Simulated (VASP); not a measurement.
Here is a VASP 6.6.1 calculation.

Contents of INCAR:

```
PREC     = Accurate       # precision mode
ENCUT    = 520            # plane-wave cutoff, eV
EDIFF    = 1E-6           # SCF threshold, eV
ISMEAR   = 0              # smearing method
SIGMA    = 0.05           # smearing width, eV
LREAL    = F              # projectors in reciprocal space
LASPH    = T              # aspherical terms in the spheres
NELM     = 80             # most SCF steps
ALGO     = Fast           # electronic algorithm
ISIF     = 2              # what is computed and relaxed
LWAVE    = F              # write WAVECAR
LCHARG   = F              # write CHGCAR
GGA      = PE             # functional
NBANDS   = 10             # bands
```

The input KPOINTS:

```
regular mesh
0
Gamma
  14 14 14
```

The input POSCAR:

```
Na
1.0
   -2.0990239680      2.0990239680      2.0990239680
    2.0990239680     -2.0990239680      2.0990239680
    2.0990239680      2.0990239680     -2.0990239680
Na
1
Direct
    0.0000000000      0.0000000000      0.0000000000
```

Potentials or basis: VASP PAW PBE potentials, release 64 (Na_pv).

Run with:

```sh
$ cat potpaw_PBE.64/Na_pv/POTCAR > POTCAR
$ mpirun -np 1 vasp_std > vasp.out
```

(1) Predict the band gap on the k mesh.

(2) Predict the pressure.

Results:

(1) zero (an odd number of electrons rules out a gap without spin polarisation).

(2) -0.1 GPa.

Time and hardware: the PBE single point behind this took 16 s (wall time) on one MPI rank of Intel Xeon Platinum 8488C (Sapphire Rapids). The host was shared with other jobs.
